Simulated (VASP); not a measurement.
Wanted: the native input for a VASP 6.6.1 run.

| Item | Value |
| --- | --- |
| Task | single point |
| Functional | PBE |
| Potentials or basis | VASP PAW PBE potentials, release 64 (Sb, S) |
| Cutoff | 500 eV |
| k mesh | 3 × 3 × 3 |
| Occupations | gaussian, width 0.2 eV |
| Spin | no spin polarisation |
| Dipole correction | no |
| Further INCAR settings | ALGO = Normal; EDIFF = 1e-06; NBANDS = 32 |

The structure of Sb3S5 lies in POSCAR:

```
Sb3S5
1.0
    3.2802947567      1.8938790627      7.8339133126
   -3.2802947567      1.8938790627      7.8339133126
    0.0000000000     -3.7877581197      7.8339133140
Sb S
3 5
Direct
    0.5000000000      0.5000000000      0.5000000000
    0.7477706619      0.7477706619      0.7477706619
    0.2522293381      0.2522293381      0.2522293381
    0.5000000000      0.5000000000      0.0000000000
    0.0000000000      0.5000000000      0.5000000000
    0.5000000000      0.0000000000      0.5000000000
    0.3895585233      0.3895585233      0.3895585233
    0.6104414767      0.6104414767      0.6104414767
```

The cell was generated, and may not be a known phase.

The input as run:

INCAR

```
SYSTEM = Sb3S5
ALGO = Normal
EDIFF = 1E-6
ENCUT = 500
GGA = PE
GGA_COMPAT = .FALSE.
ISIF = 2
ISMEAR = 0
LASPH = .TRUE.
LCHARG = .TRUE.
LELF = .TRUE.
LREAL = .FALSE.
LVHAR = .TRUE.
LWAVE = .FALSE.
NBANDS = 32
NELM = 120
PREC = Accurate
SIGMA = 0.2
```

KPOINTS

```
k-points
0
G
  3 3 3
  0 0 0
```

Potentials or basis: VASP PAW PBE potentials, release 64 (Sb, S).

Command:

```console
$ cat potpaw_PBE.64/Sb/POTCAR potpaw_PBE.64/S/POTCAR > POTCAR
$ mpirun -np 1 vasp_std > vasp.out
```

It gave:

```
Pressure               : 0.0 GPa
Largest force          : 0.038 eV/Å
Band gap on the k mesh : zero (an odd number of electrons rules out a gap without spin polarisation)
```

Caveat: the k points lie up to 0.38 Å⁻¹ apart, too coarse for converged energies and pressures of a metal; spin-orbit coupling is left out, which moves the levels of the heavy elements; an odd number of electrons without spin polarisation forces a metal; a magnetic or distorted state may lie lower.

Run time: 2.3 min on 1 thread of Intel Xeon 8481C, with other jobs on the host, peak memory 0.52 GiB.
